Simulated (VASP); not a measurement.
# Al2Pt (Fm-3m) in VASP: equation of state with PBE

Aim: the equation of state of Al2Pt with PBE.

Program: VASP 6.6.1. These are calculated values, not measurements. Logs are shortened: lines on timing, memory, paths and dates and some standing lists are left out, and cuts for length are marked.

## Step 1: The cell of the first run

The structure is cubic, space group Fm-3m (No. 225). Conventional cell: a = 5.910 Å, b = 5.910 Å, c = 5.910 Å, α = 90.00°, β = 90.00°, γ = 90.00°. Pt (site symmetry m-3m) has 8 Al at 2.56 Å within 3.4 Å. Within 3.4 Å of Al (site symmetry -43m) lie 4 Pt at 2.56 Å and 6 Al at 2.96 Å.

## Step 2: Equation of state, PBE

Contents of POSCAR.step1:

```
Al2Pt
1.0
    0.0000000000      2.8635489802      2.8635489802
    2.8635489802      0.0000000000      2.8635489802
    2.8635489802      2.8635489802      0.0000000000
Pt Al
1 2
Direct
    0.0000000000      0.0000000000      0.0000000000
    0.7500000000      0.7500000000      0.7500000000
    0.2500000000      0.2500000000      0.2500000000
```

Contents of POSCAR.step2:

```
Al2Pt
1.0
    0.0000000000      2.8946769513      2.8946769513
    2.8946769513      0.0000000000      2.8946769513
    2.8946769513      2.8946769513      0.0000000000
Pt Al
1 2
Direct
    0.0000000000      0.0000000000      0.0000000000
    0.7500000000      0.7500000000      0.7500000000
    0.2500000000      0.2500000000      0.2500000000
```

Contents of POSCAR.step3:

```
Al2Pt
1.0
    0.0000000000      2.9251494743      2.9251494743
    2.9251494743      0.0000000000      2.9251494743
    2.9251494743      2.9251494743      0.0000000000
Pt Al
1 2
Direct
    0.0000000000      0.0000000000      0.0000000000
    0.7500000000      0.7500000000      0.7500000000
    0.2500000000      0.2500000000      0.2500000000
```

Contents of POSCAR.step4:

```
Al2Pt
1.0
    0.0000000000      2.9550000000      2.9550000000
    2.9550000000      0.0000000000      2.9550000000
    2.9550000000      2.9550000000      0.0000000000
Pt Al
1 2
Direct
    0.0000000000      0.0000000000      0.0000000000
    0.7500000000      0.7500000000      0.7500000000
    0.2500000000      0.2500000000      0.2500000000
```

Contents of POSCAR.step5:

```
Al2Pt
1.0
    0.0000000000      2.9842593286      2.9842593286
    2.9842593286      0.0000000000      2.9842593286
    2.9842593286      2.9842593286      0.0000000000
Pt Al
1 2
Direct
    0.0000000000      0.0000000000      0.0000000000
    0.7500000000      0.7500000000      0.7500000000
    0.2500000000      0.2500000000      0.2500000000
```

Contents of POSCAR.step6:

```
Al2Pt
1.0
    0.0000000000      3.0129558903      3.0129558903
    3.0129558903      0.0000000000      3.0129558903
    3.0129558903      3.0129558903      0.0000000000
Pt Al
1 2
Direct
    0.0000000000      0.0000000000      0.0000000000
    0.7500000000      0.7500000000      0.7500000000
    0.2500000000      0.2500000000      0.2500000000
```

Contents of POSCAR.step7:

```
Al2Pt
1.0
    0.0000000000      3.0411159887      3.0411159887
    3.0411159887      0.0000000000      3.0411159887
    3.0411159887      3.0411159887      0.0000000000
Pt Al
1 2
Direct
    0.0000000000      0.0000000000      0.0000000000
    0.7500000000      0.7500000000      0.7500000000
    0.2500000000      0.2500000000      0.2500000000
```

Contents of INCAR:

```
ALGO = Normal
EDIFF = 1E-7
ENCUT = 520
GGA = PE
GGA_COMPAT = F
ISIF = 2
ISMEAR = 1
LASPH = T
LCHARG = F
LREAL = F
LWAVE = F
NELM = 120
NSW = 0
PREC = Accurate
SIGMA = 0.1
```

Contents of KPOINTS:

```
k-points
0
Gamma
  10 10 10
```

Potentials or basis: VASP PAW PBE potentials, release 64 (Pt_sv_GW, Al_GW).

Launch:

```sh
$ cat potpaw_PBE.64/Pt_sv_GW/POTCAR potpaw_PBE.64/Al_GW/POTCAR > POTCAR
$ cp POSCAR.step1 POSCAR
$ mpirun -np 1 vasp_std > vasp.out
$ cp POSCAR.step2 POSCAR
$ mpirun -np 1 vasp_std > vasp.out
$ cp POSCAR.step3 POSCAR
$ mpirun -np 1 vasp_std > vasp.out
$ cp POSCAR.step4 POSCAR
$ mpirun -np 1 vasp_std > vasp.out
$ cp POSCAR.step5 POSCAR
$ mpirun -np 1 vasp_std > vasp.out
$ cp POSCAR.step6 POSCAR
$ mpirun -np 1 vasp_std > vasp.out
$ cp POSCAR.step7 POSCAR
$ mpirun -np 1 vasp_std > vasp.out
```

OUTCAR:

```text
EDIFF = 1E-7
   ENCUT = 520
   GGA = PE
   ISIF = 2
   ISMEAR = 1
   LASPH = T
   LREAL = F
   NELM = 120
   NSW = 0
   PREC = Accurate

 Found     47 irreducible k-points:

 Following reciprocal coordinates:
            Coordinates               Weight
  0.000000  0.000000  0.000000      1.000000
  0.100000  0.000000  0.000000      8.000000
  0.200000  0.000000  0.000000      8.000000
  0.300000  0.000000  0.000000      8.000000
  0.400000  0.000000  0.000000      8.000000
  0.500000  0.000000  0.000000      4.000000
   k-points           NKPTS =     47   k-points in BZ     NKDIM =     47   number of bands    NBANDS=     16
   number of dos      NEDOS =    301   number of ions     NIONS =      3
   total plane-waves  NPLWV =  32768
   dimension x,y,z NGX =    32 NGY =   32 NGZ =   32
   dimension x,y,z NGXF=    64 NGYF=   64 NGZF=   64
   ions per type =               1   2
   NGX,Y,Z   is equivalent  to a cutoff of  12.37, 12.37, 12.37 a.u.
   NGXF,Y,Z  is equivalent  to a cutoff of  24.74, 24.74, 24.74 a.u.
 SYSTEM =  unknown system
   PREC   = accura    normal or accurate (medium, high low for compatibility)
   ISTART =      0    job   : 0-new  1-cont  2-samecut
   ICHARG =      2    charge: 1-file 2-atom 10-const
   ISPIN  =      1    spin polarized calculation?
   LNONCOLLINEAR =      F non collinear calculations
   LSORBIT =      F    spin-orbit coupling
   LASPH  =      T    aspherical Exc in radial PAW
   ENCUT  =  520.0 eV  38.22 Ry    6.18 a.u.   8.00  8.00  8.00*2*pi/ulx,y,z
   NELM   =    120;   NELMIN=  2; NELMDL=  0     # of ELM steps
   EDIFF  = 0.1E-06   stopping-criterion for ELM
   LREAL  =      F    real-space projection
   EDIFFG = 0.1E-05   stopping-criterion for IOM
   NSW    =      0    number of steps for IOM
   IBRION =     -1    ionic relax: 0-MD 1-quasi-New 2-CG
   NFREE  =      0    steps in history (QN), initial steepest desc. (CG)
   ISIF   =      2    stress and relaxation
   ISYM   =      2    0-nonsym 1-usesym 2-fastsym
   POTIM  = 0.5000    time-step for ionic-motion
   TEBEG  =    0.0;   TEEND  =   0.0 temperature during run

   SCALEE = 1.0000    scale energy and forces
   PSTRESS=    0.0 pullay stress
   NELECT =      24.0000    total number of electrons
   NUPDOWN=      -1.0000    fix difference up-down
   EMIN   =  10.00;   EMAX   =-10.00  energy-range for DOS
   EFERMI =   0.00;   METHOD = LEGACY
   ISMEAR =     1;   SIGMA  =   0.10  broadening in eV -4-tet -1-fermi 0-gaus
   EFERMI_NEDOS =   21; number of points for ismear=-14 and -15
   IALGO  =     38    algorithm
   IMIX   =      4    mixing-type and parameters
     AMIX     =   0.40;   BMIX     =  1.00
     AMIX_MAG =   1.60;   BMIX_MAG =  1.00
  volume/ion in A,a.u.               =      18.75       126.53
  Fermi-wavevector in a.u.,A,eV,Ry     =   1.232449  2.328991 20.666302  1.518930
  Thomas-Fermi vector in A             =   2.367219
   LORBIT       =      0    0 simple, 1 ext, 2 COOP (PROOUT), +10 PAW based schemes
   GGA     = PE    functional components
   LHFCALC =     F    Hartree Fock is set to
   AEXX    =    0.0000 exact exchange contribution
   IVDW    =     0    specifies the selected vdW correction
   LEPSILON=     F    determine dielectric tensor
   LRPA    =     F    only Hartree local field effects (RPA)

   CSHIFT  =0.1000    complex shift for real part using Kramers Kronig

   OMEGAMAX=  -1.0    maximum frequency
 non-spin polarized calculation
 Methfessel and Paxton  Order N= 1 SIGMA  =   0.10
  energy-cutoff  :      520.00
  volume of cell :       56.25
 maximum number of plane-waves:      1528
   NGX = 15   NGY = 15   NGZ = 15

 number of electron      24.0000000 magnetization

 Free energy of the ion-electron system (eV)
  ---------------------------------------------------
  ext. energy  EPLUGINS =         0.00000000
  ---------------------------------------------------
  free energy    TOTEN  =       -16.13865183 eV

  energy without entropy =      -16.13901593  energy(sigma->0) =      -16.13877320

 E-fermi :   5.9987     XC(G=0): -10.4916

 val. band max:        5.9858443007   @ k =   0.5000   0.3000   0.1000
 cond. band min:       6.0961402959   @ k =   0.2000   0.0000   0.0000
 fundamental gap:      0.1102959952
 Fermi energy:         5.9987284630

 k-point     1 :       0.0000    0.0000    0.0000
  band No.  band energies     occupation
      1     -92.7468      2.00000
      2     -46.9049      2.00000
      3     -46.9049      2.00000
      4     -46.9049      2.00000
      5      -3.6043      2.00000
      6       1.4155      2.00000
[... 8 lines left out ...]
     15      10.9716      0.00000
     16      10.9716      0.00000

 k-point     2 :       0.1000    0.0000    0.0000
  band No.  band energies     occupation
      1     -92.7470      2.00000
      2     -46.9055      2.00000
      3     -46.9049      2.00000
      4     -46.9049      2.00000
      5      -3.4756      2.00000
      6       1.3291      2.00000
[... 8 lines left out ...]
     15      11.4373      0.00000
     16      11.4373      0.00000

 k-point     3 :       0.2000    0.0000    0.0000
  band No.  band energies     occupation
      1     -92.7476      2.00000
      2     -46.9068      2.00000
      3     -46.9056      2.00000
      4     -46.9056      2.00000
      5      -3.0981      2.00000
      6       1.1085      2.00000
[... 8 lines left out ...]
     15      11.3120      0.00000
     16      11.3480      0.00000

 k-point     4 :       0.3000    0.0000    0.0000
  band No.  band energies     occupation
      1     -92.7478      2.00000
      2     -46.9076      2.00000
      3     -46.9058      2.00000
      4     -46.9058      2.00000
      5      -2.5060      2.00000
      6       0.8207      2.00000
[... 8 lines left out ...]
     15      10.8751      0.00000
     16      11.0476      0.00000

 k-point     5 :       0.4000    0.0000    0.0000
  band No.  band energies     occupation
      1     -92.7476      2.00000
      2     -46.9076      2.00000
      3     -46.9058      2.00000
      4     -46.9058      2.00000
      5      -1.8066      2.00000
      6       0.4907      2.00000
[... 8 lines left out ...]
     15      10.6706      0.00000
     16      10.8814      0.00000

 k-point     6 :       0.5000    0.0000    0.0000
  band No.  band energies     occupation
      1     -92.7476      2.00000
      2     -46.9080      2.00000
      3     -46.9057      2.00000
      4     -46.9057      2.00000
      5      -1.3968      2.00000
      6       0.2575      2.00000
[... 8 lines left out ...]
     15      10.6344      0.00000
     16      10.8300      0.00000

 [... further k-points ...]

------------------------ aborting loop because EDIFF is reached ----------------------------------------

  FORCE on cell =-STRESS in cart. coord.  units (eV):
  Direction    XX          YY          ZZ          XY          YZ          ZX
  --------------------------------------------------------------------------------------
  -------------------------------------------------------------------------------------
  Total       -2.9828145     -2.9828145     -2.9828145     -0.0000000      0.0000000      0.0000000
  in kB      -84.9587052    -84.9587052    -84.9587052     -0.0000000      0.0000000      0.0000000
  external PRESSURE =     -84.9587052 kB  Pullay stress =       0.0000000 kB

 VOLUME and BASIS-vectors are now :
 -----------------------------------------------------------------------------
  energy-cutoff  :      520.00
  volume of cell :       56.25
      direct lattice vectors                 reciprocal lattice vectors
     0.000000000  3.041115989  3.041115989    -0.164413328  0.164413328  0.164413328
     3.041115989  0.000000000  3.041115989     0.164413328 -0.164413328  0.164413328
     3.041115989  3.041115989  0.000000000     0.164413328  0.164413328 -0.164413328

 POSITION                                       TOTAL-FORCE (eV/Angst)
 -----------------------------------------------------------------------------------
      0.00000      0.00000      0.00000        -0.000000     -0.000000     -0.000000
      4.56167      4.56167      4.56167         0.000000     -0.000000      0.000000
      1.52056      1.52056      1.52056        -0.000000      0.000000      0.000000
 -----------------------------------------------------------------------------------
    total drift:                                0.000000     -0.000000      0.000000

  FREE ENERGIE OF THE ION-ELECTRON SYSTEM (eV)
  ---------------------------------------------------
  free  energy   TOTEN  =       -16.1386518304 eV

  energy  without entropy=      -16.1390159329  energy(sigma->0) =      -16.13877320
```

Run time: 5.4 min. Hardware: 1 thread of Intel Xeon Platinum 8375C at 2.90GHz (Ice Lake), shared host; peak memory 0.21 GiB.

What came out:

```
Equilibrium volume                      : 17.50 Å³/atom
Bulk modulus                            : 130 GPa
Pressure derivative of the bulk modulus : 4.4
```

Energy against volume, from the lowest point:
```
volume (Å³/atom)  energy (meV/atom)
          15.654              95.03
          16.170              46.00
          16.686              15.55
          17.202               0.97
          17.718               0.00
          18.234              10.56
          18.750              30.82
```

Caveat: spin-orbit coupling is left out, which moves the levels of the heavy elements. PBE usually gives volumes a little too large and moduli too small.
